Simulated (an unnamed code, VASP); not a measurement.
# Hf3TiN4 in VASP and in the unnamed code

```xyz
8
Lattice="3.4318 0.0000 0.0000 0.0000 3.4318 0.0000 0.0000 0.0000 9.7067" Properties=species:S:1:pos:R:3 pbc="T T T"
Hf    1.7159    1.7159    2.4267
Hf    0.0000    0.0000    4.8533
Hf    1.7159    1.7159    7.2800
Ti    0.0000    0.0000    0.0000
N     0.0000    0.0000    2.4267
N     1.7159    1.7159    4.8533
N     0.0000    0.0000    7.2800
N     1.7159    1.7159    0.0000
```

Alike in both runs: task relaxation of cell and atoms; functional PBE; k mesh 6 × 6 × 2; occupations gaussian, width 0.1 eV; collinear spin.

|  | VASP | unnamed code |
| --- | --- | --- |
| version | VASP 6.6.1 | unnamed code |
| potentials or method | VASP PAW PBE potentials, release 64 (Hf_pv, Ti_sv, N) | scalar-relativistic, plane waves, PAW |
| plane-wave cutoff (eV) | 600 | 420 |
| valence electrons in the cell | 62 | 110 |

```csv
,VASP,unnamed code,unnamed code less VASP
"gap on the k mesh at the Fermi level, each at its own relaxed structure (eV)",none,none,-
net moment per atom (μB),0.00,0.00,0.000
relaxed volume (Å³/atom),11.25,11.34,+0.089
relaxed length of the cell vector where the two differ most in proportion (Å),8.962,8.991,+0.0290
```

A gap of «none» marks a metal or a gap that the smearing closes. VASP's potentials hold 62 valence electrons a cell and the unnamed code's 110, so a difference there can come from the potentials and not from the codes. The unnamed code's warnings: seeded moment not kept.

Spin-orbit coupling is off throughout. Noted on VASP's run: the volume moved by over 15 %.

Time and hardware:

|  | VASP | unnamed code |
| --- | --- | --- |
| wall time | not given | 6.6 min |
| run on | 1 core | 1 thread |
| processor | virtual AMD Turin | AMD EPYC (Zen 3) |
| launch command | `mpirun -np 1 vasp_std > vasp.out` | `dft run input.yaml --threads 1 --pin off --max-ram 2560MiB --backend cpu --events-out ev --progress --plain --runs-dir out` |

Each time is that of a single run on a shared host, so it is rough. The unnamed code's time covers its whole relaxation, of 6 steps. The unnamed code was a development build. These times show the scale of the cost.
